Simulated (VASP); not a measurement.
# SnO in VASP: notebook, part 2 of 2

VASP 6.6.1.

### Step 3. Single point, PBE+D3(BJ) (layers slid over each other)

The input, INCAR:

```
PREC     = Accurate       # precision mode
ENCUT    = 520            # plane-wave cutoff, eV
EDIFF    = 1E-6           # SCF threshold, eV
ISMEAR   = 0              # smearing method
SIGMA    = 0.05           # smearing width, eV
LREAL    = False          # projectors in reciprocal space
LASPH    = True           # aspherical terms in the spheres
NELM     = 120            # most SCF steps
ALGO     = Normal         # electronic algorithm
ISIF     = 2              # what is computed and relaxed
LWAVE    = False          # write WAVECAR
LCHARG   = False          # write CHGCAR
LDIPOL   = True         
IDIPOL   = 3            
DIPOL    = 0.5 0.5 0.401
GGA      = PE             # functional
IVDW     = 12             # dispersion correction
NBANDS   = 50             # bands
GGA_COMPAT= False        
NELMDL   = -8
```

The input, KPOINTS:

```
regular mesh
0
Gamma
  7 8 1
```

The input, POSCAR:

```
SnO
1.0
    3.9397257363      0.0000000000      0.0000000000
    0.0000000000      3.3762903393      0.0000000000
    0.0000000000      0.0000000000     22.8268120960
Sn O
4 4
Direct
    0.1289479772      0.2500000000      0.3138154385
    0.6289479772      0.7500000000      0.1971365945
    1.1289479772      0.9166666667      0.6057268110
    0.6289479772      0.4166666667      0.4890479670
    0.4310520228      0.7500000000      0.2846288094
   -0.0689479772      0.2500000000      0.2263232236
    0.8268439316      0.4166666667      0.5765401819
    1.3268439316      0.9166666667      0.5182345961
```

Potentials or basis: VASP PAW PBE potentials, release 64 (Sn_d, O).

On the command line:

```
> cat potpaw_PBE.64/Sn_d/POTCAR potpaw_PBE.64/O/POTCAR > POTCAR
> mpirun -np 1 vasp_std > vasp.out
```

OUTCAR:

```text
PREC = Accurate
   ENCUT = 520
   EDIFF = 1E-6
   ISMEAR = 0
   LREAL = False
   LASPH = True
   NELM = 120
   ISIF = 2
   GGA = PE
   IVDW = 12
   NELMDL = -8
 IVDW          = 12

 ion  position               nearest neighbor table
   1  0.129  0.250  0.314-   6 2.14   5 2.17   5 2.17   2 3.72   2 3.72   2 3.72   2 3.72
   2  0.629  0.750  0.197-   5 2.14   6 2.17   6 2.17   1 3.72   1 3.72   1 3.72   1 3.72
   3  0.129  0.917  0.606-   8 2.14   7 2.17   7 2.17   4 3.72   4 3.72   4 3.72   4 3.72
   4  0.629  0.417  0.489-   7 2.14   8 2.17   8 2.17   3 3.72   3 3.72   3 3.72   3 3.72
   5  0.431  0.750  0.285-   2 2.14   1 2.17   1 2.17
   6  0.931  0.250  0.226-   1 2.14   2 2.17   2 2.17
   7  0.827  0.417  0.577-   4 2.14   3 2.17   3 2.17
   8  0.327  0.917  0.518-   3 2.14   4 2.17   4 2.17

  LATTYP: Found a simple orthorhombic cell.
 ALAT       =     3.3762903393
 B/A-ratio  =     1.1668800193
 C/A-ratio  =     6.7609150286

  Lattice vectors:

 A1 = (   0.0000000000,  -3.3762903393,   0.0000000000)
 A2 = (   3.9397257363,   0.0000000000,   0.0000000000)
 A3 = (   0.0000000000,   0.0000000000,  22.8268120960)

Analysis of symmetry for initial positions (statically):
=====================================================================
 Subroutine PRICEL returns:
 Original cell was already a primitive cell.

 Routine SETGRP: Setting up the symmetry group for a
 simple orthorhombic supercell.

 Subroutine GETGRP returns: Found  2 space group operations
 (whereof  1 operations were pure point group operations)
 out of a pool of  8 trial point group operations.

The static configuration has the point symmetry C_1 .
 The point group associated with its full space group is S_2 .

Analysis of symmetry for dynamics (positions and initial velocities):
=====================================================================
 Subroutine PRICEL returns:
 Original cell was already a primitive cell.

 Routine SETGRP: Setting up the symmetry group for a
 simple orthorhombic supercell.

 Subroutine GETGRP returns: Found  2 space group operations
[... 152 lines left out ...]
 NGX is ok and might be reduce to    30
   NGX = 15   NGY = 13   NGZ = 85

 dipolmoment           0.000000      0.000000      0.000013 electrons x Angstroem

 number of electron      80.0000012 magnetization

 dipolmoment           0.000000      0.000000     -0.000007 electrons x Angstroem

 Free energy of the ion-electron system (eV)
  ---------------------------------------------------
  ext. energy  EPLUGINS =         0.00000000
  ---------------------------------------------------
  free energy    TOTEN  =       -44.77516687 eV

  energy without entropy =      -44.77516687  energy(sigma->0) =      -44.77516687

 E-fermi :   0.1318     XC(G=0):  -5.5783

 val. band max:       -0.1585620113   @ k =   0.2857   0.3750   0.0000
 cond. band min:       2.0529534592   @ k =   0.0000   0.5000   0.0000
 fundamental gap:      2.2115154705
 Fermi energy:         0.1318096965

 k-point     1 :       0.0000    0.0000    0.0000
  band No.  band energies     occupation
      1     -20.8299      2.00000
      2     -20.8294      2.00000
      3     -20.5217      2.00000
      4     -20.5215      2.00000
      5     -20.4576      2.00000
      6     -20.4574      2.00000
[... 1261 lines left out ...]
     49       6.2890      0.00000
     50       6.5373      0.00000

 [... further k-points ...]

------------------------ aborting loop because EDIFF is reached ----------------------------------------

 vacuum level on the upper side and lower side of the slab       (xc-potential included)        -0.196        -0.197

 Edisp (eV)   -1.33570

 E8    (eV) :    -0.5936

  FORCE on cell =-STRESS in cart. coord.  units (eV):
  Direction    XX          YY          ZZ          XY          YZ          ZX
  --------------------------------------------------------------------------------------
  -------------------------------------------------------------------------------------
  Total       0.05857     0.12624    -0.13500    -0.05330     0.06173    -0.10653
  in kB       0.30908     0.66611    -0.71233    -0.28125     0.32575    -0.56211
  external pressure =        0.09 kB  Pullay stress =        0.00 kB

 VOLUME and BASIS-vectors are now :
 -----------------------------------------------------------------------------
  energy-cutoff  :      520.00
  volume of cell :      303.63
      direct lattice vectors                 reciprocal lattice vectors
     3.939725736  0.000000000  0.000000000     0.253824775  0.000000000  0.000000000
     0.000000000  3.376290339  0.000000000     0.000000000  0.296183059  0.000000000
     0.000000000  0.000000000 22.826812096     0.000000000  0.000000000  0.043808132

 POSITION                                       TOTAL-FORCE (eV/Angst)
 -----------------------------------------------------------------------------------
      0.50802      0.84407      7.16341        -0.007000     -0.009725      0.155699
      2.47788      2.53222      4.50000        -0.029505     -0.001867     -0.067056
      0.50802      3.09493     13.82681         0.029505      0.001867      0.067056
      2.47788      1.40679     11.16341         0.007000      0.009725     -0.155699
      1.69823      2.53222      6.49717         0.043834     -0.005923      0.011116
      3.66809      0.84407      5.16624         0.022324      0.003108     -0.009275
      3.25754      1.40679     13.16057        -0.022324     -0.003108      0.009275
      1.28768      3.09493     11.82964        -0.043834      0.005923     -0.011116
 -----------------------------------------------------------------------------------
    total drift:                                0.000226      0.000154     -0.000409

  FREE ENERGIE OF THE ION-ELECTRON SYSTEM (eV)
  ---------------------------------------------------
  free  energy   TOTEN  =       -46.1108647832 eV

  energy  without entropy=      -46.1108647832  energy(sigma->0) =      -46.11086478

 vacuum level on the upper side and lower side of the slab         4.966         4.967
```

OSZICAR:

```text
N       E                     dE             d eps       ncg     rms          rms(c)
DAV:   1     0.961976221789E+03    0.96198E+03   -0.38258E+04  3150   0.185E+03
DAV:   2     0.137767032957E+03   -0.82421E+03   -0.79388E+03  3212   0.519E+02
DAV:   3    -0.387118263013E+02   -0.17648E+03   -0.17097E+03  3534   0.222E+02
[... 18 lines left out ...]
DAV:  22    -0.447751208134E+02   -0.67208E-04   -0.36859E-06  2722   0.123E-02    0.333E-03
DAV:  23    -0.447751442402E+02   -0.23427E-04   -0.14722E-06  2226   0.106E-02    0.361E-03
DAV:  24    -0.447751623142E+02   -0.18074E-04   -0.89738E-07  2196   0.814E-03    0.157E-03
DAV:  25    -0.447751662063E+02   -0.38921E-05   -0.28799E-07  2098   0.374E-03    0.113E-03
DAV:  26    -0.447751668680E+02   -0.66174E-06   -0.12422E-07  2068   0.297E-03
   1 F= -.46110865E+02 E0= -.46110865E+02  d E =-.256731E-17
```

Run time: 26 min. Hardware: 1 thread of Intel Xeon 8259CL, shared host; peak memory 0.61 GiB.

Results:

| Quantity | Value |
| --- | --- |
| Free energy | -46.1109 eV |
| Largest force | 0.156 eV/Å |
| Band gap on the k mesh | 2.21 eV (least direct gap 2.23 eV) |
| Dispersion energy per atom | -0.167 eV |

Forces in eV/Å, atoms in the order of the input:
```
Sn  -0.007 -0.010  0.156
Sn  -0.030 -0.002 -0.067
Sn   0.030  0.002  0.067
Sn   0.007  0.010 -0.156
O    0.044 -0.006  0.011
O    0.022  0.003 -0.009
O   -0.022 -0.003  0.009
O   -0.044  0.006 -0.011
```

Caveat: the cell differs from its parent crystal (layers slid over each other); spin-orbit coupling is left out, which moves the levels of the heavy elements.
